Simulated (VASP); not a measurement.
Set up this calculation in VASP 6.6.1, as the native input.

```yaml
Task: single point
Functional: r2SCAN
Potentials_or_basis: VASP PAW PBE potentials, release 64 (C, O)
Cutoff: 520 eV
k_mesh: 6 × 5 × 6
Occupations: fermi-dirac, width 0.01 eV
Spin: no spin polarisation
Dipole_correction: no
Further_INCAR_settings: ALGO = Normal; EDIFF = 1e-06; NBANDS = 44
```

CO2:

```
C O
1.0
     4.34410    0.00000    0.00000
     0.00000    6.11100    0.00000
     0.00000    0.00000    4.28500
C O
4 8
Direct
  0.00000 0.36345 0.25000
  0.50000 0.13655 0.75000
  0.00000 0.63655 0.75000
  0.50000 0.86345 0.25000
  0.23029 0.36853 0.38391
  0.26971 0.13147 0.88391
  0.73029 0.13147 0.61609
  0.76971 0.36853 0.11609
  0.76971 0.63147 0.61609
  0.73029 0.86853 0.11609
  0.26971 0.86853 0.38391
  0.23029 0.63147 0.88391
```

One way to write it, as run:

POSCAR

```
CO2
1.0
    4.3441000000      0.0000000000      0.0000000000
    0.0000000000      6.1110000000      0.0000000000
    0.0000000000      0.0000000000      4.2850000000
C O
4 8
Direct
    0.0000000000      0.3634531489      0.2500000000
    0.5000000000      0.1365468511      0.7500000000
    0.0000000000      0.6365468511      0.7500000000
    0.5000000000      0.8634531489      0.2500000000
    0.2302873030      0.3685289161      0.3839053059
    0.2697126970      0.1314710839      0.8839053059
    0.7302873030      0.1314710839      0.6160946941
    0.7697126970      0.3685289161      0.1160946941
    0.7697126970      0.6314710839      0.6160946941
    0.7302873030      0.8685289161      0.1160946941
    0.2697126970      0.8685289161      0.3839053059
    0.2302873030      0.6314710839      0.8839053059
```

INCAR.step1

```
PREC = Accurate
ENCUT = 520
ISMEAR = -1
SIGMA = 0.01
LREAL = F
LASPH = T
NELM = 100
NBANDS = 44
GGA = PE
ALGO = Normal
EDIFF = 1E-4
LWAVE = T
LCHARG = F
```

INCAR.step2

```
PREC = Accurate
ENCUT = 520
EDIFF = 1E-6
ISMEAR = -1
SIGMA = 0.01
LREAL = F
LASPH = T
NELM = 100
ALGO = Normal
ISIF = 2
LWAVE = F
LCHARG = F
METAGGA = R2SCAN
LMIXTAU = T
NBANDS = 44
ISTART = 1
```

KPOINTS

```
regular mesh
0
Gamma
  6 5 6
```

Potentials or basis: VASP PAW PBE potentials, release 64 (C, O).

Run with:

```sh
$ cat potpaw_PBE.64/C/POTCAR potpaw_PBE.64/O/POTCAR > POTCAR
$ cp INCAR.step1 INCAR
$ mpirun -np 1 vasp_std > vasp.out
$ cp INCAR.step2 INCAR
$ mpirun -np 1 vasp_std > vasp.out
```

Results of the run:

| Property | Result |
| --- | --- |
| Pressure | 20.6 GPa |
| Largest force | 0.835 eV/Å |
| Band gap on the k mesh | 7.73 eV (least direct gap 7.85 eV) |

Caveat: the stress differs along the axes, from 15 to 27 GPa; the PAW data sets were made with another functional, which shifts forces and pressure a little.

It took 18 min on 1 thread of Intel Xeon 8259CL, on a shared host, peak memory 0.33 GiB.
